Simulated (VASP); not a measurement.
# Cd3HgO4 (P4/mmm) in VASP: notebook

The runs below take Cd3HgO4 through single point, with PBE.

Everything below comes from runs of VASP 6.6.1. Logs are shortened: lines on timing, memory, paths and dates and some standing lists are left out, and cuts for length are marked.

**1. The cell of the first run**

It takes space group P4/mmm (No. 123, tetragonal). The conventional cell has a = 3.389 Å, b = 3.389 Å, c = 9.690 Å, α = 90.00°, β = 90.00°, γ = 90.00°. Within 3.2 Å of Cd (site symmetry 4mm) lie 6 O at 2.39 to 2.46 Å. Cd (site symmetry 4/mmm) has 6 O at 2.36 to 2.40 Å within 3.1 Å. Hg (site symmetry 4/mmm) has 6 O at 2.40 to 2.48 Å within 3.2 Å. Within 3.2 Å of O (site symmetry 4/mmm) lie 4 Hg at 2.40 Å and 2 Cd at 2.46 Å. O (site symmetry 4mm) has 5 Cd at 2.36 to 2.40 Å and 1 Hg at 2.48 Å within 3.1 Å. Within 3.2 Å of O (site symmetry 4/mmm) lie 6 Cd at 2.39 to 2.40 Å.

**2. Single point, PBE**

File INCAR:

```
PREC = Accurate
ENCUT = 600
EDIFF = 1E-6
ISMEAR = 0
SIGMA = 0.1
LREAL = False
LASPH = True
NELM = 120
ALGO = Normal
ISIF = 2
LWAVE = False
LCHARG = False
GGA = PE
NBANDS = 46
GGA_COMPAT = False
```

File KPOINTS:

```
Automatic mesh
0
Gamma
  6 6 2
```

File POSCAR:

```
Cd3HgO4
1.0
    3.3891662000      0.0000000000      0.0000000000
    0.0000000000      3.3891662000      0.0000000000
    0.0000000000      0.0000000000      9.6896096000
Cd Hg O
3 1 4
Direct
    0.0000000000      0.0000000000      0.7463880000
    0.0000000000      0.0000000000      0.2536120000
    0.5000000000      0.5000000000      0.5000000000
    0.5000000000      0.5000000000      0.0000000000
    0.0000000000      0.0000000000      0.0000000000
    0.5000000000      0.5000000000      0.2563400000
    0.0000000000      0.0000000000      0.5000000000
    0.5000000000      0.5000000000      0.7436600000
```

Potentials or basis: VASP PAW PBE potentials, release 64 (Cd, Hg, O).

Command:

```bash
$ cat potpaw_PBE.64/Cd/POTCAR potpaw_PBE.64/Hg/POTCAR potpaw_PBE.64/O/POTCAR > POTCAR
$ mpirun -np 1 vasp_std > vasp.out
```

OUTCAR:

```text
PREC = Accurate
   ENCUT = 600
   EDIFF = 1E-6
   ISMEAR = 0
   LREAL = False
   LASPH = True
   NELM = 120
   ISIF = 2
   GGA = PE

 ion  position               nearest neighbor table
   1  0.000  0.000  0.746-   7 2.39   8 2.40   8 2.40   8 2.40   8 2.40   5 2.46   3 3.38   3 3.38
                             3 3.38   3 3.38   4 3.43   4 3.43   4 3.43   4 3.43
   2  0.000  0.000  0.254-   7 2.39   6 2.40   6 2.40   6 2.40   6 2.40   5 2.46   3 3.38   3 3.38
                             3 3.38   3 3.38   4 3.43   4 3.43   4 3.43   4 3.43
   3  0.500  0.500  0.500-   6 2.36   8 2.36   7 2.40   7 2.40   7 2.40   7 2.40   2 3.38   2 3.38
                             1 3.38   2 3.38   1 3.38   1 3.38   2 3.38   1 3.38
   4  0.500  0.500  0.000-   5 2.40   5 2.40   5 2.40   5 2.40   8 2.48   6 2.48   2 3.43   2 3.43
                             1 3.43   2 3.43   1 3.43   1 3.43   2 3.43   1 3.43
   5  0.000  0.000  0.000-   4 2.40   4 2.40   4 2.40   4 2.40   1 2.46   2 2.46
   6  0.500  0.500  0.256-   3 2.36   2 2.40   2 2.40   2 2.40   2 2.40   4 2.48
   7  0.000  0.000  0.500-   1 2.39   2 2.39   3 2.40   3 2.40   3 2.40   3 2.40
   8  0.500  0.500  0.744-   3 2.36   1 2.40   1 2.40   1 2.40   1 2.40   4 2.48

  LATTYP: Found a simple tetragonal cell.
 ALAT       =     3.3891662000
 C/A-ratio  =     2.8589951121

  Lattice vectors:

 A1 = (   3.3891662000,   0.0000000000,   0.0000000000)
 A2 = (   0.0000000000,   3.3891662000,   0.0000000000)
 A3 = (   0.0000000000,   0.0000000000,   9.6896096000)

Analysis of symmetry for initial positions (statically):
=====================================================================
 Subroutine PRICEL returns:
 Original cell was already a primitive cell.

 Routine SETGRP: Setting up the symmetry group for a
 simple tetragonal supercell.

 Subroutine GETGRP returns: Found 16 space group operations
 (whereof 16 operations were pure point group operations)
 out of a pool of 16 trial point group operations.

The static configuration has the point symmetry D_4h.

Analysis of symmetry for dynamics (positions and initial velocities):
=====================================================================
 Subroutine PRICEL returns:
 Original cell was already a primitive cell.

 Routine SETGRP: Setting up the symmetry group for a
 simple tetragonal supercell.

 Subroutine GETGRP returns: Found 16 space group operations
 (whereof 16 operations were pure point group operations)
 out of a pool of 16 trial point group operations.

[... 106 lines left out ...]
   NELM   =    120;   NELMIN=  2; NELMDL= -5     # of ELM steps
   EDIFF  = 0.1E-05   stopping-criterion for ELM
   LREAL  =      F    real-space projection
[... 7 lines left out ...]
   TEBEG  =    0.0;   TEEND  =   0.0 temperature during run
   PSTRESS=    0.0 pullay stress
   NELECT =      72.0000    total number of electrons
   NUPDOWN=      -1.0000    fix difference up-down
   EMIN   =  10.00;   EMAX   =-10.00  energy-range for DOS
   EFERMI =   0.00;   METHOD = LEGACY
   ISMEAR =     0;   SIGMA  =   0.10  broadening in eV -4-tet -1-fermi 0-gaus
   EFERMI_NEDOS =   21; number of points for ismear=-14 and -15
   IALGO  =     38    algorithm
   IMIX   =      4    mixing-type and parameters
     AMIX     =   0.40;   BMIX     =  1.00
     AMIX_MAG =   1.60;   BMIX_MAG =  1.00
  volume/ion in A,a.u.               =      13.91        93.89
  Fermi-wavevector in a.u.,A,eV,Ry     =   1.415864  2.675596 27.275218  2.004672
  Thomas-Fermi vector in A             =   2.537259
   LORBIT       =      0    0 simple, 1 ext, 2 COOP (PROOUT), +10 PAW based schemes
   GGA     = PE    functional components
   LHFCALC =     F    Hartree Fock is set to
   AEXX    =    0.0000 exact exchange contribution
   IVDW    =     0    specifies the selected vdW correction
   LEPSILON=     F    determine dielectric tensor
   LRPA    =     F    only Hartree local field effects (RPA)
 non-spin polarized calculation
 Gauss-broadening in eV      SIGMA  =   0.10
  energy-cutoff  :      600.00
  volume of cell :      111.30
 maximum number of plane-waves:      3748
 NGX is ok and might be reduce to    28

 number of electron      71.9999971 magnetization

 Free energy of the ion-electron system (eV)
  ---------------------------------------------------
  ext. energy  EPLUGINS =         0.00000000
  ---------------------------------------------------
  free energy    TOTEN  =       -28.53091254 eV

  energy without entropy =      -28.52779376  energy(sigma->0) =      -28.52935315

 E-fermi :   2.2081     XC(G=0): -11.3921

 val. band max:        2.1672969942   @ k =   0.5000   0.0000   0.0000
 cond. band min:       2.3470003178   @ k =   0.1667   0.0000   0.0000
 fundamental gap:      0.1797033236
 Fermi energy:         2.2080828319

 k-point     1 :       0.0000    0.0000    0.0000
  band No.  band energies     occupation
      1     -15.4967      2.00000
      2     -15.1245      2.00000
      3     -14.9845      2.00000
      4     -14.7666      2.00000
      5      -5.3200      2.00000
      6      -5.2316      2.00000
[... 969 lines left out ...]
     45      11.4156      0.00000
     46      11.4156      0.00000

------------------------ aborting loop because EDIFF is reached ----------------------------------------

  FORCE on cell =-STRESS in cart. coord.  units (eV):
  Direction    XX          YY          ZZ          XY          YZ          ZX
  --------------------------------------------------------------------------------------
  -------------------------------------------------------------------------------------
  Total        0.6967834      0.6967834      0.5280715      0.0000000      0.0000000      0.0000000
  in kB       10.0303568     10.0303568      7.6017101      0.0000000      0.0000000      0.0000000
  external PRESSURE =       9.2208079 kB  Pullay stress =       0.0000000 kB

 VOLUME and BASIS-vectors are now :
 -----------------------------------------------------------------------------
  energy-cutoff  :      600.00
  volume of cell :      111.30
      direct lattice vectors                 reciprocal lattice vectors
     3.389166200  0.000000000  0.000000000     0.295057823  0.000000000  0.000000000
     0.000000000  3.389166200  0.000000000     0.000000000  0.295057823  0.000000000
     0.000000000  0.000000000  9.689609600     0.000000000  0.000000000  0.103203332

 POSITION                                       TOTAL-FORCE (eV/Angst)
 -----------------------------------------------------------------------------------
      0.00000      0.00000      7.23221         0.000000      0.000000      0.049133
      0.00000      0.00000      2.45740         0.000000      0.000000     -0.049133
      1.69458      1.69458      4.84480         0.000000      0.000000      0.000000
      1.69458      1.69458      0.00000         0.000000      0.000000      0.000000
      0.00000      0.00000      0.00000         0.000000      0.000000      0.000000
      1.69458      1.69458      2.48383        -0.000000     -0.000000      0.018074
      0.00000      0.00000      4.84480         0.000000      0.000000      0.000000
      1.69458      1.69458      7.20578         0.000000     -0.000000     -0.018074
 -----------------------------------------------------------------------------------
    total drift:                                0.000000      0.000000     -0.000000

  FREE ENERGIE OF THE ION-ELECTRON SYSTEM (eV)
  ---------------------------------------------------
  free  energy   TOTEN  =       -28.5309125368 eV

  energy  without entropy=      -28.5277937601  energy(sigma->0) =      -28.52935315
```

stdout:

```text
POSCAR found type information on POSCAR CdHgO
 POSCAR found :  3 types and       8 ions
 scaLAPACK will be used
 LDA part: xc-table for (Slater+PW92), standard interpolation
 POSCAR, INCAR and KPOINTS ok, starting setup
 FFT: planning ... GRIDC
 FFT: planning ... GRID_SOFT
 FFT: planning ... GRID
 WAVECAR not read
 entering main loop
```

Wall time 1.9 min (1 thread of Oxide Virtual Turin-like, shared host); peak memory 0.27 GiB.

What came out:

| Item | Value |
| --- | --- |
| Free energy | -28.5309 eV |
| Pressure | 0.9 GPa |
| Largest force | 0.049 eV/Å |
| Band gap on the k mesh | zero (bands 36 and 37 overlap by 1.50 eV) |

Forces in eV/Å, atoms in the order of the input:
```
Cd   0.000  0.000  0.049
Cd   0.000  0.000 -0.049
Cd   0.000  0.000  0.000
Hg   0.000  0.000  0.000
O    0.000  0.000  0.000
O    0.000  0.000  0.018
O    0.000  0.000  0.000
O    0.000  0.000 -0.018
```

Stress tensor (GPa, compression positive):
```
1.00 0.00 0.00
0.00 1.00 0.00
0.00 0.00 0.76
```

Levels at points of the mesh, in eV from the Fermi level:
| k point | band 32 | band 33 | band 34 | band 35 | band 36 | band 37 | band 38 | band 39 | band 40 | band 41 |
| --- | --- | --- | --- | --- | --- | --- | --- | --- | --- | --- |
| (0.00, 0.00, 0.00) | -1.97 | -1.97 | -1.76 | -1.72 | -1.72 | -1.54 | 1.88 | 2.58 | 3.06 | 7.48 |
| (0.50, 0.00, 0.00) | -0.70 | -0.59 | -0.55 | -0.29 | -0.04 | 3.68 | 3.76 | 3.81 | 4.37 | 5.68 |
| (0.50, 0.50, 0.00) | -2.67 | -2.67 | -2.61 | -2.37 | -2.25 | 1.54 | 2.99 | 4.68 | 4.87 | 7.52 |
| (0.00, 0.00, 0.50) | -2.35 | -1.94 | -1.94 | -1.70 | -1.70 | 0.18 | 0.64 | 2.57 | 3.41 | 7.41 |
| (0.50, 0.00, 0.50) | -1.13 | -0.65 | -0.65 | -0.55 | -0.04 | 3.65 | 3.89 | 4.13 | 4.31 | 5.70 |
| (0.50, 0.50, 0.50) | -2.68 | -2.63 | -2.41 | -2.41 | -2.35 | 1.84 | 3.77 | 3.82 | 4.11 | 7.50 |

Caveat: spin-orbit coupling is left out, which moves the levels of the heavy elements.

**3. Single point, PBE**

File INCAR:

```
PREC = Accurate
ENCUT = 600
EDIFF = 1E-6
ISMEAR = 0
SIGMA = 0.1
LREAL = F
LASPH = T
NELM = 120
ALGO = Normal
ISIF = 2
LWAVE = F
LCHARG = F
GGA = PE
NBANDS = 46
GGA_COMPAT = F
```

File KPOINTS:

```
Automatic mesh
0
Gamma
  12 12 4
```

POSCAR is that of step 2.

Potentials or basis: VASP PAW PBE potentials, release 64 (Cd, Hg, O).

Command:

```bash
$ cat potpaw_PBE.64/Cd/POTCAR potpaw_PBE.64/Hg/POTCAR potpaw_PBE.64/O/POTCAR > POTCAR
$ mpirun -np 1 vasp_std > vasp.out
```

Wall time 9.7 min (1 thread of Oxide Virtual Turin-like, shared host); peak memory 0.52 GiB.

The run converged. Its results:

```yaml
Free_energy: -28.5285 eV
Pressure: 0.9 GPa
Largest_force: 0.015 eV/Å
Band_gap_on_the_k_mesh: zero (bands 36 and 37 overlap by 1.44 eV)
```

Forces on the atoms (eV/Å):
```
Cd   0.000  0.000  0.015
Cd   0.000  0.000 -0.015
Cd   0.000  0.000  0.000
Hg   0.000  0.000  0.000
O    0.000  0.000  0.000
O    0.000  0.000 -0.009
O    0.000  0.000  0.000
O    0.000  0.000  0.009
```

Levels at points of the mesh, in eV from the Fermi level:
| k point | band 33 | band 34 | band 35 | band 36 | band 37 | band 38 | band 39 | band 40 |
| --- | --- | --- | --- | --- | --- | --- | --- | --- |
| (0.00, 0.00, 0.00) | -1.73 | -1.53 | -1.48 | -1.48 | -1.31 | 2.10 | 2.81 | 3.30 |
| (0.50, 0.00, 0.00) | -0.35 | -0.30 | -0.06 | 0.13 | 3.90 | 4.00 | 4.01 | 4.61 |
| (0.50, 0.50, 0.00) | -2.43 | -2.37 | -2.12 | -2.02 | 1.75 | 3.23 | 4.92 | 5.10 |
| (0.00, 0.00, 0.50) | -1.71 | -1.71 | -1.45 | -1.45 | 0.40 | 0.87 | 2.80 | 3.65 |
| (0.50, 0.00, 0.50) | -0.41 | -0.41 | -0.30 | 0.13 | 3.85 | 4.11 | 4.36 | 4.56 |
| (0.50, 0.50, 0.50) | -2.43 | -2.17 | -2.16 | -2.13 | 2.05 | 4.01 | 4.05 | 4.35 |

Caveat: spin-orbit coupling is left out, which moves the levels of the heavy elements.

**4. Single point, PBE**

File INCAR:

```
SYSTEM = Cd3HgO4
PREC = Accurate ; ENCUT = 600
EDIFF = 1E-6 ; ISMEAR = 0
SIGMA = 0.1 ; LREAL = .FALSE.
LASPH = .TRUE. ; NELM = 120
ALGO = Normal ; ISIF = 2
LWAVE = .FALSE. ; LCHARG = .FALSE.
GGA = PE ; NBANDS = 46
GGA_COMPAT = .FALSE.
```

File KPOINTS:

```
Automatic mesh
0
G
  12 12 4
  0 0 0
```

POSCAR is that of step 3.

Potentials or basis: VASP PAW PBE potentials, release 64 (Cd, Hg, O).

Command:

```bash
$ cat potpaw_PBE.64/Cd/POTCAR potpaw_PBE.64/Hg/POTCAR potpaw_PBE.64/O/POTCAR > POTCAR
$ mpirun -np 1 vasp_std > vasp.out
```

OUTCAR:

```text
SYSTEM = Cd3HgO4
   PREC = Accurate
   ENCUT = 600
   EDIFF = 1E-6
   ISMEAR = 0
   LREAL = .FALSE.
   LASPH = .TRUE.
   NELM = 120
   ISIF = 2
   GGA = PE

 ion  position               nearest neighbor table
   1  0.000  0.000  0.746-   7 2.39   8 2.40   8 2.40   8 2.40   8 2.40   5 2.46   3 3.38   3 3.38
                             3 3.38   3 3.38   4 3.43   4 3.43   4 3.43   4 3.43
   2  0.000  0.000  0.254-   7 2.39   6 2.40   6 2.40   6 2.40   6 2.40   5 2.46   3 3.38   3 3.38
                             3 3.38   3 3.38   4 3.43   4 3.43   4 3.43   4 3.43
   3  0.500  0.500  0.500-   6 2.36   8 2.36   7 2.40   7 2.40   7 2.40   7 2.40   2 3.38   2 3.38
                             1 3.38   2 3.38   1 3.38   1 3.38   2 3.38   1 3.38
   4  0.500  0.500  0.000-   5 2.40   5 2.40   5 2.40   5 2.40   8 2.48   6 2.48   2 3.43   2 3.43
[... 1397 lines left out ...]

 VOLUME and BASIS-vectors are now :
 -----------------------------------------------------------------------------
  energy-cutoff  :      600.00
  volume of cell :      111.30
      direct lattice vectors                 reciprocal lattice vectors
     3.389166200  0.000000000  0.000000000     0.295057823  0.000000000  0.000000000
     0.000000000  3.389166200  0.000000000     0.000000000  0.295057823  0.000000000
     0.000000000  0.000000000  9.689609600     0.000000000  0.000000000  0.103203332

 POSITION                                       TOTAL-FORCE (eV/Angst)
 -----------------------------------------------------------------------------------
      0.00000      0.00000      7.23221        -0.000000      0.000000      0.015151
      0.00000      0.00000      2.45740        -0.000000      0.000000     -0.015151
      1.69458      1.69458      4.84480        -0.000000      0.000000      0.000000
      1.69458      1.69458      0.00000        -0.000000      0.000000      0.000000
      0.00000      0.00000      0.00000        -0.000000      0.000000      0.000000
      1.69458      1.69458      2.48383         0.000000     -0.000000     -0.009352
      0.00000      0.00000      4.84480        -0.000000      0.000000      0.000000
      1.69458      1.69458      7.20578        -0.000000     -0.000000      0.009352
 -----------------------------------------------------------------------------------
    total drift:                                0.000000      0.000000     -0.000000

  FREE ENERGIE OF THE ION-ELECTRON SYSTEM (eV)
  ---------------------------------------------------
  free  energy   TOTEN  =       -28.5284662091 eV

  energy  without entropy=      -28.5248824747  energy(sigma->0) =      -28.52667434
```

OSZICAR:

```text
N       E                     dE             d eps       ncg     rms          rms(c)
DAV:   1     0.702335161386E+03    0.70234E+03   -0.41890E+04  7728   0.178E+03
DAV:   2     0.139079783898E+02   -0.68843E+03   -0.65624E+03  8270   0.455E+02
DAV:   3    -0.351392956018E+02   -0.49047E+02   -0.48475E+02  9076   0.126E+02
DAV:   4    -0.357222397254E+02   -0.58294E+00   -0.58207E+00  8306   0.143E+01
DAV:   5    -0.357251375115E+02   -0.28978E-02   -0.28975E-02  8498   0.903E-01    0.202E+01
DAV:   6    -0.286229432769E+02    0.71022E+01   -0.25749E+01 11862   0.557E+01    0.174E+01
DAV:   7    -0.286648750293E+02   -0.41932E-01   -0.49038E+00  7848   0.137E+01    0.101E+01
DAV:   8    -0.285989829679E+02    0.65892E-01   -0.11962E+00  8120   0.620E+00    0.263E+00
DAV:   9    -0.285294344711E+02    0.69548E-01   -0.17318E-01  9324   0.299E+00    0.695E-01
DAV:  10    -0.285291486474E+02    0.28582E-03   -0.26025E-02  8284   0.932E-01    0.359E-01
DAV:  11    -0.285287570482E+02    0.39160E-03   -0.25392E-03  8508   0.288E-01    0.222E-01
DAV:  12    -0.285284930657E+02    0.26398E-03   -0.82216E-04  8616   0.164E-01    0.116E-01
DAV:  13    -0.285284697408E+02    0.23325E-04   -0.70596E-04  8392   0.134E-01    0.289E-02
DAV:  14    -0.285284663958E+02    0.33450E-05   -0.44610E-05  8134   0.416E-02    0.133E-02
DAV:  15    -0.285284662091E+02    0.18670E-06   -0.30028E-06  6644   0.104E-02
   1 F= -.28528466E+02 E0= -.28526674E+02  d E =-.358373E-02
```

Run time: 8.8 min. Hardware: 1 thread of Oxide Virtual Turin-like, shared host; peak memory 0.52 GiB.

Results:

```
Free energy            : -28.5285 eV
Pressure               : 0.9 GPa
Largest force          : 0.015 eV/Å
Band gap on the k mesh : zero (bands 36 and 37 overlap by 1.44 eV)
```

Forces in eV/Å, atoms in the order of the input:
```
Cd   0.000  0.000  0.015
Cd   0.000  0.000 -0.015
Cd   0.000  0.000  0.000
Hg   0.000  0.000  0.000
O    0.000  0.000  0.000
O    0.000  0.000 -0.009
O    0.000  0.000  0.000
O    0.000  0.000  0.009
```

Caveat: spin-orbit coupling is left out, which moves the levels of the heavy elements.

(Part 1 of 2 ends here.)

The gap in the log of VASP goes by the Fermi energy; the results here count the filled bands.